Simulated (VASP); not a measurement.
The system is TiN.

```
CELL_PARAMETERS angstrom
0.00000 2.13581 2.13581
2.13581 0.00000 2.13581
2.13581 2.13581 0.00000
ATOMIC_POSITIONS crystal
Ti 0.00000 0.00000 0.00000
N 0.50000 0.50000 0.50000
```

```yaml
Program: VASP 6.6.1
Task: relaxation of cell and atoms
Functional: PBE
Potentials_or_basis: VASP PAW PBE potentials, release 64 (Ti_sv, N)
Cutoff: 600 eV
k_mesh: 16 × 16 × 16
Occupations: gaussian, width 0.1 eV
Spin: no spin polarisation
```

At the start: pressure -4.3 GPa; volume 9.74 Å³/atom.

Task: Where does the relaxation end?

Result: Over 3 steps the energy falls by 2.1 meV/atom and the volume is 9.59 Å³/atom (-1.6 %); space group Fm-3m (No. 225, to 0.1 Å) before and after.

Step by step:
```csv
step,energy change (eV),largest force (eV/Å),pressure (GPa),volume (Å³)
1,0.0000,0.0000,-4.32,19.49
2,0.0039,0.0000,6.49,18.75
3,-0.0043,0.0000,0.02,19.17
```

Final structure:
```
CELL_PARAMETERS angstrom
0.00000 2.12426 2.12426
2.12426 0.00000 2.12426
2.12426 2.12426 0.00000
ATOMIC_POSITIONS crystal
Ti 0.00000 0.00000 0.00000
N 0.50000 0.50000 0.50000
```

Caveat: an odd number of electrons without spin polarisation forces a metal; a magnetic or distorted state may lie lower.

The PBE cell relaxation behind this (2 atoms in its input) took 2.8 min of wall time on one MPI rank of Intel Xeon 8481C. Launch command: `mpirun -np 1 vasp_std > vasp.out`. The host was shared with other jobs, which can slow a run.
